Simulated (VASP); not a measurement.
# ZnCu (Pm-3m) in VASP: further runs

The runs below take ZnCu through single point, relaxation of the atoms, with r2SCAN.

Program: VASP 6.6.1. These are calculated values, not measurements. Logs are shortened: lines on timing, memory, paths and dates and some standing lists are left out, and cuts for length are marked.

**1. The cell of the first run**

The structure is cubic, space group Pm-3m (No. 221). The conventional cell has a = 2.860 Å, b = 2.860 Å, c = 2.860 Å, α = 90.00°, β = 90.00°, γ = 90.00°. Zn (site symmetry m-3m) has 8 Cu at 2.48 Å and 6 Zn at 2.86 Å within 3.3 Å. Within 3.3 Å of Cu (site symmetry m-3m) lie 8 Zn at 2.48 Å and 6 Cu at 2.86 Å.

**2. Single point, r2SCAN**

Input file POSCAR:

```
ZnCu
1.0
    2.8597161700      0.0000000000      0.0000000000
    0.0000000000      2.8597161700      0.0000000000
    0.0000000000      0.0000000000      2.8597161700
Zn Cu
1 1
Direct
    0.5000000000      0.5000000000      0.5000000000
    0.0000000000      0.0000000000      0.0000000000
```

Input file INCAR.step1:

```
  ALGO = Normal
  EDIFF = 1E-5
  ENCUT = 900
  GGA = PE
  GGA_COMPAT = False
  ISMEAR = -1
  LASPH = True
  LCHARG = False
  LREAL = False
  LWAVE = True
  NBANDS = 22
  NELM = 120
  PREC = Accurate
  SIGMA = 0.1
```

Input file INCAR.step2:

```
  ALGO = Normal
  EDIFF = 1E-6
  ENCUT = 900
  GGA_COMPAT = False
  ISIF = 2
  ISMEAR = -1
  ISTART = 1
  LASPH = True
  LCHARG = False
  LMIXTAU = True
  LREAL = False
  LWAVE = False
  METAGGA = R2SCAN
  NBANDS = 22
  NELM = 120
  PREC = Accurate
  SIGMA = 0.1
```

Input file KPOINTS:

```
k-points
0
Gamma
  11 11 11
```

Potentials or basis: VASP PAW PBE potentials, release 64 (Zn, Cu_sv_GW).

On the command line:

```sh
cat potpaw_PBE.64/Zn/POTCAR potpaw_PBE.64/Cu_sv_GW/POTCAR > POTCAR
cp INCAR.step1 INCAR
mpirun -np 1 vasp_std > vasp.out
cp INCAR.step2 INCAR
mpirun -np 1 vasp_std > vasp.out
```

OUTCAR:

```text
EDIFF = 1E-6
   ENCUT = 900
   ISIF = 2
   ISMEAR = -1
   ISTART = 1
   LASPH = True
   LREAL = False
   METAGGA = R2SCAN
   NELM = 120
   PREC = Accurate

 ion  position               nearest neighbor table
   1  0.500  0.500  0.500-   2 2.48   2 2.48   2 2.48   2 2.48   2 2.48   2 2.48   2 2.48   2 2.48

   2  0.000  0.000  0.000-   1 2.48   1 2.48   1 2.48   1 2.48   1 2.48   1 2.48   1 2.48   1 2.48

  LATTYP: Found a simple cubic cell.
 ALAT       =     2.8597161700

  Lattice vectors:

 A1 = (   2.8597161700,   0.0000000000,   0.0000000000)
 A2 = (   0.0000000000,   2.8597161700,   0.0000000000)
 A3 = (   0.0000000000,   0.0000000000,   2.8597161700)

Analysis of symmetry for initial positions (statically):
=====================================================================
 Subroutine PRICEL returns:
 Original cell was already a primitive cell.

 Routine SETGRP: Setting up the symmetry group for a
 simple cubic supercell.

 Subroutine GETGRP returns: Found 48 space group operations
 (whereof 48 operations were pure point group operations)
 out of a pool of 48 trial point group operations.

The static configuration has the point symmetry O_h .

Analysis of symmetry for dynamics (positions and initial velocities):
=====================================================================
 Subroutine PRICEL returns:
 Original cell was already a primitive cell.

 Routine SETGRP: Setting up the symmetry group for a
 simple cubic supercell.

 Subroutine GETGRP returns: Found 48 space group operations
 (whereof 48 operations were pure point group operations)
 out of a pool of 48 trial point group operations.

The dynamic configuration has the point symmetry O_h .

 Subroutine INISYM returns: Found 48 space group operations
 (whereof 48 operations are pure point group operations),
 and found     1 'primitive' translations

----------------------------------------------------------------------------------------

                                     Primitive cell

  volume of cell :      23.3867

  direct lattice vectors                    reciprocal lattice vectors
     2.859716170  0.000000000  0.000000000     0.349685053  0.000000000  0.000000000
     0.000000000  2.859716170  0.000000000     0.000000000  0.349685053  0.000000000
     0.000000000  0.000000000  2.859716170     0.000000000  0.000000000  0.349685053

  length of vectors
     2.859716170  2.859716170  2.859716170     0.349685053  0.349685053  0.349685053

  position of ions in fractional coordinates (direct lattice)
     0.500000000  0.500000000  0.500000000
     0.000000000  0.000000000  0.000000000

  ion indices of the primitive-cell ions
   primitive index   ion index
                 1           1
                 2           2

----------------------------------------------------------------------------------------

 KPOINTS: k-points

Automatic generation of k-mesh.
 Grid dimensions read from file:
 generate k-points for:   11   11   11

 Generating k-lattice:

  Cartesian coordinates                     Fractional coordinates (reciprocal lattice)
     0.031789550  0.000000000  0.000000000     0.090909091  0.000000000  0.000000000
     0.000000000  0.031789550  0.000000000     0.000000000  0.090909091  0.000000000
     0.000000000  0.000000000  0.031789550     0.000000000  0.000000000  0.090909091

  Length of vectors
     0.031789550  0.031789550  0.031789550

  Shift w.r.t. Gamma in fractional coordinates (k-lattice)
     0.000000000  0.000000000  0.000000000

 Subroutine IBZKPT returns following result:
 ===========================================

 Found     56 irreducible k-points:

 Following reciprocal coordinates:
            Coordinates               Weight
  0.000000  0.000000  0.000000      1.000000
  0.090909  0.000000  0.000000      6.000000
  0.181818  0.000000  0.000000      6.000000
  0.272727  0.000000  0.000000      6.000000
  0.363636  0.000000  0.000000      6.000000
  0.454545  0.000000  0.000000      6.000000
[... 16 lines left out ...]
  0.181818  0.090909  0.090909     24.000000
  0.272727  0.090909  0.090909     24.000000
 [... further k-points ...]
   k-points           NKPTS =     56   k-points in BZ     NKDIM =     56   number of bands    NBANDS=     22
   number of dos      NEDOS =    301   number of ions     NIONS =      2
   total plane-waves  NPLWV =  21952
   dimension x,y,z NGX =    28 NGY =   28 NGZ =   28
   dimension x,y,z NGXF=    56 NGYF=   56 NGZF=   56
   ions per type =               1   1
   NGX,Y,Z   is equivalent  to a cutoff of  16.28, 16.28, 16.28 a.u.
   NGXF,Y,Z  is equivalent  to a cutoff of  32.55, 32.55, 32.55 a.u.
 SYSTEM =  unknown system
   PREC   = accura    normal or accurate (medium, high low for compatibility)
   ISTART =      1    job   : 0-new  1-cont  2-samecut
   ICHARG =      0    charge: 1-file 2-atom 10-const
   ISPIN  =      1    spin polarized calculation?
   LNONCOLLINEAR =      F non collinear calculations
   LSORBIT =      F    spin-orbit coupling
   LASPH  =      T    aspherical Exc in radial PAW
   ENCUT  =  900.0 eV  66.15 Ry    8.13 a.u.   7.00  7.00  7.00*2*pi/ulx,y,z
   NELM   =    120;   NELMIN=  2; NELMDL=  0     # of ELM steps
   EDIFF  = 0.1E-05   stopping-criterion for ELM
   LREAL  =      F    real-space projection
   EDIFFG = 0.1E-04   stopping-criterion for IOM
   NSW    =      0    number of steps for IOM
   IBRION =     -1    ionic relax: 0-MD 1-quasi-New 2-CG
   NFREE  =      0    steps in history (QN), initial steepest desc. (CG)
   ISIF   =      2    stress and relaxation
   ISYM   =      2    0-nonsym 1-usesym 2-fastsym
   POTIM  = 0.5000    time-step for ionic-motion
   TEBEG  =    0.0;   TEEND  =   0.0 temperature during run
   PSTRESS=    0.0 pullay stress
   NELECT =      31.0000    total number of electrons
   NUPDOWN=      -1.0000    fix difference up-down
   EMIN   =  10.00;   EMAX   =-10.00  energy-range for DOS
   EFERMI =   0.00;   METHOD = LEGACY
   ISMEAR =    -1;   SIGMA  =   0.10  broadening in eV -4-tet -1-fermi 0-gaus
   EFERMI_NEDOS =   21; number of points for ismear=-14 and -15
   IALGO  =     38    algorithm
   IMIX   =      4    mixing-type and parameters
     AMIX     =   0.40;   BMIX     =  1.00
     AMIX_MAG =   1.60;   BMIX_MAG =  1.00
  volume/ion in A,a.u.               =      11.69        78.91
  Fermi-wavevector in a.u.,A,eV,Ry     =   1.798343  3.398375 44.001739  3.234037
  Thomas-Fermi vector in A             =   2.859500
   LORBIT       =      0    0 simple, 1 ext, 2 COOP (PROOUT), +10 PAW based schemes
   METAGGA = R2SCAN    functional components
   LHFCALC =     F    Hartree Fock is set to
   AEXX    =    0.0000 exact exchange contribution
   IVDW    =     0    specifies the selected vdW correction
   LEPSILON=     F    determine dielectric tensor
   LRPA    =     F    only Hartree local field effects (RPA)
 non-spin polarized calculation
  energy-cutoff  :      900.00
  volume of cell :       23.39
 maximum number of plane-waves:      1447
 NGX is ok and might be reduce to    28

 number of electron      31.0000008 magnetization

 Free energy of the ion-electron system (eV)
  ---------------------------------------------------
  ext. energy  EPLUGINS =         0.00000000
  ---------------------------------------------------
  free energy    TOTEN  =       -19.98905450 eV

  energy without entropy =      -19.97636668  energy(sigma->0) =      -19.98271059

 E-fermi :   6.2049     XC(G=0): -14.4658

 val. band max:        6.2005110243   @ k =   0.4545   0.4545   0.2727
 cond. band min:       6.2144390571   @ k =   0.4545   0.3636   0.3636
 fundamental gap:      0.0139280328
 Fermi energy:         6.2049399021

 k-point     1 :       0.0000    0.0000    0.0000
  band No.  band energies     occupation
      1    -110.8647      2.00000
      2     -66.6919      2.00000
      3     -66.6919      2.00000
      4     -66.6919      2.00000
      5      -5.2745      2.00000
      6      -2.2736      2.00000
[... 14 lines left out ...]
     21      20.8929      0.00000
     22      31.5871      0.00000

 k-point     2 :       0.0909    0.0000    0.0000
  band No.  band energies     occupation
      1    -110.8647      2.00000
      2     -66.6932      2.00000
      3     -66.6918      2.00000
      4     -66.6918      2.00000
      5      -5.1087      2.00000
      6      -2.2501      2.00000
[... 14 lines left out ...]
     21      21.7604      0.00000
     22      29.9572      0.00000

 k-point     3 :       0.1818    0.0000    0.0000
  band No.  band energies     occupation
      1    -110.8645      2.00000
      2     -66.6965      2.00000
      3     -66.6916      2.00000
      4     -66.6916      2.00000
      5      -4.6209      2.00000
      6      -2.1862      2.00000
[... 14 lines left out ...]
     21      24.6636      0.00000
     22      27.5986      0.00000

 k-point     4 :       0.2727    0.0000    0.0000
  band No.  band energies     occupation
      1    -110.8642      2.00000
      2     -66.7009      2.00000
      3     -66.6913      2.00000
      4     -66.6913      2.00000
      5      -3.8519      2.00000
      6      -2.1001      2.00000
[... 14 lines left out ...]
     21      25.4509      0.00000
     22      25.4545      0.00000

 k-point     5 :       0.3636    0.0000    0.0000
  band No.  band energies     occupation
      1    -110.8640      2.00000
      2     -66.7048      2.00000
      3     -66.6911      2.00000
      4     -66.6911      2.00000
      5      -2.9575      2.00000
      6      -2.0184      2.00000
[... 417 lines left out ...]
 k-point    22 :       0.0909    0.0909    0.0909
  band No.  band energies     occupation
      1    -110.8645      2.00000
      2     -66.6931      2.00000
      3     -66.6930      2.00000
      4     -66.6930      2.00000
      5      -4.7816      2.00000
      6      -2.1825      2.00000
[... 14 lines left out ...]
     21      22.7461      0.00000
     22      27.6542      0.00000

 k-point    23 :       0.1818    0.0909    0.0909
  band No.  band energies     occupation
      1    -110.8643      2.00000
      2     -66.6963      2.00000
      3     -66.6928      2.00000
      4     -66.6927      2.00000
      5      -4.3048      2.00000
      6      -2.1255      2.00000
[... 14 lines left out ...]
     21      24.9930      0.00000
     22      25.0499      0.00000

 k-point    24 :       0.2727    0.0909    0.0909
  band No.  band energies     occupation
      1    -110.8641      2.00000
      2     -66.7006      2.00000
      3     -66.6925      2.00000
      4     -66.6924      2.00000
      5      -3.5645      2.00000
      6      -2.0482      2.00000
[... 14 lines left out ...]
     21      22.5957      0.00000
     22      23.2093      0.00000

 [... further k-points ...]
[... 5 lines left out ...]
  --------------------------------------------------------------------------------------
  -------------------------------------------------------------------------------------
  Total        1.4501614      1.4501614      1.4501614     -0.0000000     -0.0000000      0.0000000
  in kB       99.3477746     99.3477746     99.3477746     -0.0000000     -0.0000000      0.0000000
  external PRESSURE =      99.3477746 kB  Pullay stress =       0.0000000 kB

 VOLUME and BASIS-vectors are now :
 -----------------------------------------------------------------------------
  energy-cutoff  :      900.00
  volume of cell :       23.39
      direct lattice vectors                 reciprocal lattice vectors
     2.859716170  0.000000000  0.000000000     0.349685053  0.000000000  0.000000000
     0.000000000  2.859716170  0.000000000     0.000000000  0.349685053  0.000000000
     0.000000000  0.000000000  2.859716170     0.000000000  0.000000000  0.349685053

 POSITION                                       TOTAL-FORCE (eV/Angst)
 -----------------------------------------------------------------------------------
      1.42986      1.42986      1.42986         0.000000      0.000000      0.000000
      0.00000      0.00000      0.00000         0.000000      0.000000      0.000000
 -----------------------------------------------------------------------------------
    total drift:                                0.000000      0.000000      0.000000

  FREE ENERGIE OF THE ION-ELECTRON SYSTEM (eV)
  ---------------------------------------------------
  free  energy   TOTEN  =       -19.9890545030 eV

  energy  without entropy=      -19.9763666819  energy(sigma->0) =      -19.98271059
```

It took 2.8 min on 1 thread of AMD EPYC 9R45 (Zen 5), shared host; peak memory 0.2 GiB.

Results:

```yaml
Free_energy: -19.9891 eV
Pressure: 9.9 GPa
Band_gap_on_the_k_mesh: zero (an odd number of electrons rules out a gap without spin polarisation)
```

Caveat: the cell stands under pressure; the PAW data sets were made with another functional, which shifts forces and pressure a little.

(Part 1 of 2 ends here.)

The gap in the log of VASP goes by the Fermi energy; the results here count the filled bands.